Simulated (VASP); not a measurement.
# Cs (Im-3m) in VASP: single point with PBEsol

Aim: the single point of Cs with PBEsol.

Program: VASP 6.6.1. These are calculated values, not measurements. Logs are shortened: lines on timing, memory, paths and dates and some standing lists are left out, and cuts for length are marked.

## 1. The cell of the first run

It takes space group Im-3m (No. 229, cubic). Conventional cell: a = 6.010 Å, b = 6.010 Å, c = 6.010 Å, α = 90.00°, β = 90.00°, γ = 90.00°.

## 2. Single point, PBEsol

The input, INCAR:

```
SYSTEM = Cs
ALGO     = Normal         ! electronic algorithm
EDIFF    = 1E-6           ! SCF threshold, eV
ENCUT    = 520            ! plane-wave cutoff, eV
GGA      = PS             ! functional
ISIF     = 2              ! what is computed and relaxed
ISMEAR   = 0              ! smearing method
LASPH    = .True.         ! aspherical terms in the spheres
LCHARG   = .False.        ! write CHGCAR
LREAL    = .False.        ! projectors in reciprocal space
LWAVE    = .False.        ! write WAVECAR
NBANDS   = 10             ! bands
NELM     = 60             ! most SCF steps
PREC     = Accurate       ! precision mode
SIGMA    = 0.1            ! smearing width, eV
```

The input, KPOINTS:

```
k-points
0
Gamma
  10 10 10
  0 0 0
```

The input, POSCAR:

```
Cs
1.0
   -3.0051691204      3.0051691204      3.0051691204
    3.0051691204     -3.0051691204      3.0051691204
    3.0051691204      3.0051691204     -3.0051691204
Cs
1
Direct
    0.0000000000      0.0000000000      0.0000000000
```

Potentials or basis: VASP PAW PBE potentials, release 64 (Cs_sv).

Run with:

```
$ cat potpaw_PBE.64/Cs_sv/POTCAR > POTCAR
$ mpirun -np 1 vasp_std > vasp.out
```

OUTCAR:

```text
SYSTEM = Cs
   EDIFF = 1E-6
   ENCUT = 520
   GGA = PS
   ISIF = 2
   ISMEAR = 0
   LASPH = .True.
   LREAL = .False.
   NELM = 60
   PREC = Accurate

 ion  position               nearest neighbor table
   1  0.000  0.000  0.000-

  LATTYP: Found a body centered cubic cell.
 ALAT       =     6.0103382408

  Lattice vectors:

 A1 = (  -3.0051691204,   3.0051691204,   3.0051691204)
 A2 = (   3.0051691204,  -3.0051691204,   3.0051691204)
 A3 = (   3.0051691204,   3.0051691204,  -3.0051691204)

Analysis of symmetry for initial positions (statically):
=====================================================================
 Subroutine PRICEL returns:
 Original cell was already a primitive cell.

 Routine SETGRP: Setting up the symmetry group for a
 body centered cubic supercell.

 Subroutine GETGRP returns: Found 48 space group operations
 (whereof 48 operations were pure point group operations)
 out of a pool of 48 trial point group operations.

The static configuration has the point symmetry O_h .

Analysis of symmetry for dynamics (positions and initial velocities):
=====================================================================
 Subroutine PRICEL returns:
 Original cell was already a primitive cell.

 Routine SETGRP: Setting up the symmetry group for a
 body centered cubic supercell.

 Subroutine GETGRP returns: Found 48 space group operations
 (whereof 48 operations were pure point group operations)
 out of a pool of 48 trial point group operations.

The dynamic configuration has the point symmetry O_h .

 Subroutine INISYM returns: Found 48 space group operations
 (whereof 48 operations are pure point group operations),
 and found     1 'primitive' translations

----------------------------------------------------------------------------------------

                                     Primitive cell

  volume of cell :     108.5592

  direct lattice vectors                    reciprocal lattice vectors
    -3.005169120  3.005169120  3.005169120     0.000000000  0.166379987  0.166379987
     3.005169120 -3.005169120  3.005169120     0.166379987  0.000000000  0.166379987
     3.005169120  3.005169120 -3.005169120     0.166379987  0.166379987  0.000000000

  length of vectors
     5.205105602  5.205105602  5.205105602     0.235296835  0.235296835  0.235296835

  position of ions in fractional coordinates (direct lattice)
     0.000000000  0.000000000  0.000000000

  ion indices of the primitive-cell ions
   primitive index   ion index
                 1           1

----------------------------------------------------------------------------------------

 KPOINTS: k-points

Automatic generation of k-mesh.
 Grid dimensions read from file:
 generate k-points for:   10   10   10

 Generating k-lattice:

  Cartesian coordinates                     Fractional coordinates (reciprocal lattice)
     0.000000000  0.016637999  0.016637999     0.100000000  0.000000000  0.000000000
     0.016637999  0.000000000  0.016637999     0.000000000  0.100000000  0.000000000
     0.016637999  0.016637999  0.000000000     0.000000000  0.000000000  0.100000000

  Length of vectors
     0.023529683  0.023529683  0.023529683

  Shift w.r.t. Gamma in fractional coordinates (k-lattice)
     0.000000000  0.000000000  0.000000000

 Subroutine IBZKPT returns following result:
 ===========================================

 Found     47 irreducible k-points:

 Following reciprocal coordinates:
            Coordinates               Weight
  0.000000  0.000000  0.000000      1.000000
  0.100000  0.000000  0.000000     12.000000
  0.200000  0.000000  0.000000     12.000000
  0.300000  0.000000  0.000000     12.000000
  0.400000  0.000000  0.000000     12.000000
  0.500000  0.000000  0.000000      6.000000
[... 16 lines left out ...]
  0.300000  0.300000  0.100000      8.000000
 -0.300000  0.300000  0.100000     24.000000
 [... further k-points ...]
   k-points           NKPTS =     47   k-points in BZ     NKDIM =     47   number of bands    NBANDS=     10
   number of dos      NEDOS =    301   number of ions     NIONS =      1
   total plane-waves  NPLWV =  64000
   dimension x,y,z NGX =    40 NGY =   40 NGZ =   40
   dimension x,y,z NGXF=    80 NGYF=   80 NGZF=   80
   ions per type =               1
   NGX,Y,Z   is equivalent  to a cutoff of  12.78, 12.78, 12.78 a.u.
   NGXF,Y,Z  is equivalent  to a cutoff of  25.55, 25.55, 25.55 a.u.
 SYSTEM =  Cs
   PREC   = accura    normal or accurate (medium, high low for compatibility)
   ISTART =      0    job   : 0-new  1-cont  2-samecut
   ICHARG =      2    charge: 1-file 2-atom 10-const
   ISPIN  =      1    spin polarized calculation?
   LNONCOLLINEAR =      F non collinear calculations
   LSORBIT =      F    spin-orbit coupling
   LASPH  =      T    aspherical Exc in radial PAW
   ENCUT  =  520.0 eV  38.22 Ry    6.18 a.u.   9.68  9.68  9.68*2*pi/ulx,y,z
   NELM   =     60;   NELMIN=  2; NELMDL= -5     # of ELM steps
   EDIFF  = 0.1E-05   stopping-criterion for ELM
   LREAL  =      F    real-space projection
   EDIFFG = 0.1E-04   stopping-criterion for IOM
   NSW    =      0    number of steps for IOM
   IBRION =     -1    ionic relax: 0-MD 1-quasi-New 2-CG
   NFREE  =      0    steps in history (QN), initial steepest desc. (CG)
   ISIF   =      2    stress and relaxation
   ISYM   =      2    0-nonsym 1-usesym 2-fastsym
   POTIM  = 0.5000    time-step for ionic-motion
   TEBEG  =    0.0;   TEEND  =   0.0 temperature during run
   PSTRESS=    0.0 pullay stress
   NELECT =       9.0000    total number of electrons
   NUPDOWN=      -1.0000    fix difference up-down
   EMIN   =  10.00;   EMAX   =-10.00  energy-range for DOS
   EFERMI =   0.00;   METHOD = LEGACY
   ISMEAR =     0;   SIGMA  =   0.10  broadening in eV -4-tet -1-fermi 0-gaus
   EFERMI_NEDOS =   21; number of points for ismear=-14 and -15
   IALGO  =     38    algorithm
   IMIX   =      4    mixing-type and parameters
     AMIX     =   0.40;   BMIX     =  1.00
     AMIX_MAG =   1.60;   BMIX_MAG =  1.00
  volume/ion in A,a.u.               =     108.56       732.59
  Fermi-wavevector in a.u.,A,eV,Ry     =   0.713839  1.348960  6.933062  0.509566
  Thomas-Fermi vector in A             =   1.801582
   LORBIT       =      0    0 simple, 1 ext, 2 COOP (PROOUT), +10 PAW based schemes
   GGA     = PS    functional components
   LHFCALC =     F    Hartree Fock is set to
   AEXX    =    0.0000 exact exchange contribution
   IVDW    =     0    specifies the selected vdW correction
   LEPSILON=     F    determine dielectric tensor
   LRPA    =     F    only Hartree local field effects (RPA)
 non-spin polarized calculation
 Gauss-broadening in eV      SIGMA  =   0.10
  energy-cutoff  :      520.00
  volume of cell :      108.56
 maximum number of plane-waves:      2944
   NGX = 19   NGY = 19   NGZ = 19

 number of electron       8.9999998 magnetization

 Free energy of the ion-electron system (eV)
  ---------------------------------------------------
  ext. energy  EPLUGINS =         0.00000000
  ---------------------------------------------------
  free energy    TOTEN  =        -0.94277155 eV

  energy without entropy =       -0.93335774  energy(sigma->0) =       -0.93806465

 E-fermi :   0.5208     XC(G=0):  -5.6288

 val. band max:        0.4954147159   @ k =  -0.3000   0.3000   0.3000
 cond. band min:       0.5248745436   @ k =   0.5000   0.0000   0.0000
 fundamental gap:      0.0294598278
 Fermi energy:         0.5208459124

 k-point     1 :       0.0000    0.0000    0.0000
  band No.  band energies     occupation
      1     -23.2961      2.00000
      2     -10.0058      2.00000
      3     -10.0058      2.00000
      4     -10.0058      2.00000
      5      -1.2264      2.00000
      6       3.0499      0.00000
      7       3.0499      0.00000
      8       3.0499      0.00000
      9       3.9668      0.00000
     10       3.9668      0.00000

 k-point     2 :       0.1000    0.0000    0.0000
  band No.  band energies     occupation
      1     -23.2953      2.00000
      2     -10.0226      2.00000
      3     -10.0112      2.00000
      4     -10.0059      2.00000
      5      -1.1091      2.00000
      6       2.9240      0.00000
      7       2.9372      0.00000
      8       3.1685      0.00000
      9       3.7851      0.00000
     10       3.9444      0.00000

 k-point     3 :       0.2000    0.0000    0.0000
  band No.  band energies     occupation
      1     -23.2931      2.00000
      2     -10.0658      2.00000
      3     -10.0251      2.00000
      4     -10.0060      2.00000
      5      -0.7755      2.00000
      6       2.5206      0.00000
      7       2.6549      0.00000
      8       3.5188      0.00000
      9       3.7451      0.00000
     10       3.9339      0.00000

 k-point     4 :       0.3000    0.0000    0.0000
  band No.  band energies     occupation
      1     -23.2904      2.00000
      2     -10.1178      2.00000
      3     -10.0423      2.00000
      4     -10.0061      2.00000
      5      -0.2843      2.00000
      6       2.0309      0.00000
      7       2.3940      0.00000
      8       3.8713      0.00000
      9       4.0195      0.00000
     10       4.0839      0.00000

 k-point     5 :       0.4000    0.0000    0.0000
  band No.  band energies     occupation
      1     -23.2882      2.00000
      2     -10.1588      2.00000
      3     -10.0560      2.00000
      4     -10.0062      2.00000
      5       0.2432      1.99991
      6       1.6426      0.00000
      7       2.2180      0.00000
      8       3.8867      0.00000
      9       4.2342      0.00000
     10       4.8282      0.00000

 k-point     6 :       0.5000    0.0000    0.0000
  band No.  band energies     occupation
      1     -23.2873      2.00000
      2     -10.1742      2.00000
      3     -10.0612      2.00000
      4     -10.0063      2.00000
      5       0.5249      0.95457
      6       1.4551      0.00000
      7       2.1568      0.00000
      8       3.8137      0.00000
      9       4.4477      0.00000
     10       4.9787      0.00000
[... 183 lines left out ...]
 k-point    21 :       0.3000    0.2000    0.1000
  band No.  band energies     occupation
      1     -23.2870      2.00000
      2     -10.1392      2.00000
      3     -10.0809      2.00000
      4     -10.0359      2.00000
      5       0.9555      0.00000
      6       1.5115      0.00000
      7       1.7662      0.00000
      8       3.7660      0.00000
      9       4.3372      0.00000
     10       4.5011      0.00000

 k-point    22 :      -0.2000    0.2000    0.1000
  band No.  band energies     occupation
      1     -23.2923      2.00000
      2     -10.0659      2.00000
      3     -10.0308      2.00000
      4     -10.0192      2.00000
      5      -0.6661      2.00000
      6       2.5473      0.00000
      7       2.7162      0.00000
      8       3.2023      0.00000
      9       3.4856      0.00000
     10       4.3049      0.00000

 k-point    23 :       0.3000    0.3000    0.1000
  band No.  band energies     occupation
      1     -23.2867      2.00000
      2     -10.1119      2.00000
      3     -10.1119      2.00000
      4     -10.0412      2.00000
      5       1.4056      0.00000
      6       1.4682      0.00000
      7       1.4682      0.00000
      8       3.5357      0.00000
      9       4.3974      0.00000
     10       4.3974      0.00000

 k-point    24 :      -0.3000    0.3000    0.1000
  band No.  band energies     occupation
      1     -23.2896      2.00000
      2     -10.1155      2.00000
      3     -10.0482      2.00000
      4     -10.0188      2.00000
      5      -0.1819      2.00000
      6       2.0310      0.00000
      7       2.4799      0.00000
      8       3.3273      0.00000
      9       4.0421      0.00000
     10       4.3474      0.00000

 [... further k-points ...]

------------------------ aborting loop because EDIFF is reached ----------------------------------------

  FORCE on cell =-STRESS in cart. coord.  units (eV):
  Direction    XX          YY          ZZ          XY          YZ          ZX
  --------------------------------------------------------------------------------------
  -------------------------------------------------------------------------------------
  Total       -0.0037066     -0.0037066     -0.0037066     -0.0000000     -0.0000000     -0.0000000
  in kB       -0.0547036     -0.0547036     -0.0547036     -0.0000000     -0.0000000     -0.0000000
  external PRESSURE =      -0.0547036 kB  Pullay stress =       0.0000000 kB

 VOLUME and BASIS-vectors are now :
 -----------------------------------------------------------------------------
  energy-cutoff  :      520.00
  volume of cell :      108.56
      direct lattice vectors                 reciprocal lattice vectors
    -3.005169120  3.005169120  3.005169120     0.000000000  0.166379987  0.166379987
     3.005169120 -3.005169120  3.005169120     0.166379987  0.000000000  0.166379987
     3.005169120  3.005169120 -3.005169120     0.166379987  0.166379987  0.000000000

 POSITION                                       TOTAL-FORCE (eV/Angst)
 -----------------------------------------------------------------------------------
      0.00000      0.00000      0.00000        -0.000000     -0.000000     -0.000000
 -----------------------------------------------------------------------------------
    total drift:                               -0.000000      0.000000      0.000000

  FREE ENERGIE OF THE ION-ELECTRON SYSTEM (eV)
  ---------------------------------------------------
  free  energy   TOTEN  =        -0.9427715534 eV

  energy  without entropy=       -0.9333577378  energy(sigma->0) =       -0.93806465
```

Wall time 60 s (1 thread of Intel Xeon 8259CL, shared host); peak memory 0.24 GiB.

Results:

- Free energy: -0.9428 eV
- Pressure: 0.0 GPa
- Band gap on the k mesh: zero (an odd number of electrons rules out a gap without spin polarisation)

Levels at points of the mesh, in eV from the Fermi level:
| k point | band 1 | band 2 | band 3 | band 4 | band 5 | band 6 | band 7 | band 8 |
| --- | --- | --- | --- | --- | --- | --- | --- | --- |
| (0.00, 0.00, 0.00) | -23.82 | -10.53 | -10.53 | -10.53 | -1.75 | 2.53 | 2.53 | 2.53 |
| (0.50, 0.00, 0.00) | -23.81 | -10.70 | -10.58 | -10.53 | 0.00 | 0.93 | 1.64 | 3.29 |
| (0.50, 0.50, 0.50) | -23.80 | -10.65 | -10.65 | -10.65 | 0.60 | 0.60 | 3.15 | 3.15 |

Caveat: the PAW data sets were made with another functional, which shifts forces and pressure a little; spin-orbit coupling is left out, which moves the levels of the heavy elements.

The gap in the log of VASP goes by the Fermi energy; the results here count the filled bands.